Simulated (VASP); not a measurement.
Wanted: the native input for a VASP 6.6.1 run.

- Task: single point
- Functional: r2SCAN
- Potentials or basis: VASP PAW PBE potentials, release 64 (Cd, Se)
- Cutoff: 550 eV
- k mesh: 7 × 7 × 4
- Occupations: fermi-dirac, width 0.01 eV
- Spin: no spin polarisation
- Dipole correction: no
- Further INCAR settings: ALGO = Normal; EDIFF = 1e-06; NBANDS = 26

The system is CdSe.

```
Cd Se
1.0
     4.34024    0.00000    0.00000
    -2.17012    3.75876    0.00000
     0.00000    0.00000    7.07784
Cd Se
2 2
Direct
  0.67392 0.32578 0.49868
  0.32578 0.67392 0.99868
  0.66196 0.33833 0.87718
  0.33833 0.66196 0.37718
```

One way to write it, as run:

POSCAR

```
CdSe
1.0
    4.3402366643      0.0000000000      0.0000000000
   -2.1701183321      3.7587552097      0.0000000000
    0.0000000000      0.0000000000      7.0778382079
Cd Se
2 2
Direct
    0.6739208957      0.3257838223      0.4986796005
    0.3257838227      0.6739208957      0.9986796006
    0.6619618997      0.3383333821      0.8771803999
    0.3383333825      0.6619618997      0.3771803998
```

INCAR.step1

```
SYSTEM = CdSe
ALGO = Normal
EDIFF = 1E-5
ENCUT = 550
GGA = PE
GGA_COMPAT = .FALSE.
ISMEAR = -1
LASPH = .TRUE.
LCHARG = .FALSE.
LREAL = .FALSE.
LWAVE = .TRUE.
NBANDS = 26
NELM = 120
PREC = Accurate
SIGMA = 0.01
```

INCAR.step2

```
SYSTEM = CdSe
ALGO = Normal
EDIFF = 1E-6
ENCUT = 550
GGA_COMPAT = .FALSE.
ISIF = 2
ISMEAR = -1
ISTART = 1
LASPH = .TRUE.
LCHARG = .FALSE.
LMIXTAU = .TRUE.
LREAL = .FALSE.
LWAVE = .FALSE.
METAGGA = R2SCAN
NBANDS = 26
NELM = 120
PREC = Accurate
SIGMA = 0.01
```

KPOINTS

```
k-points
0
G
  7 7 4
  0 0 0
```

Potentials or basis: VASP PAW PBE potentials, release 64 (Cd, Se).

The run is started by

```console
$ cat potpaw_PBE.64/Cd/POTCAR potpaw_PBE.64/Se/POTCAR > POTCAR
$ cp INCAR.step1 INCAR
$ mpirun -np 1 vasp_std > vasp.out
$ cp INCAR.step2 INCAR
$ mpirun -np 1 vasp_std > vasp.out
```

Results of the run:

```yaml
Pressure: 0.2 GPa
Largest_force: 0.120 eV/Å
Band_gap_on_the_k_mesh: 1.09 eV
```

Caveat: the PAW data sets were made with another functional, which shifts forces and pressure a little.

Wall time 9.7 min on 1 thread of Intel Xeon 8259CL, with other jobs on the host, peak memory 0.39 GiB.
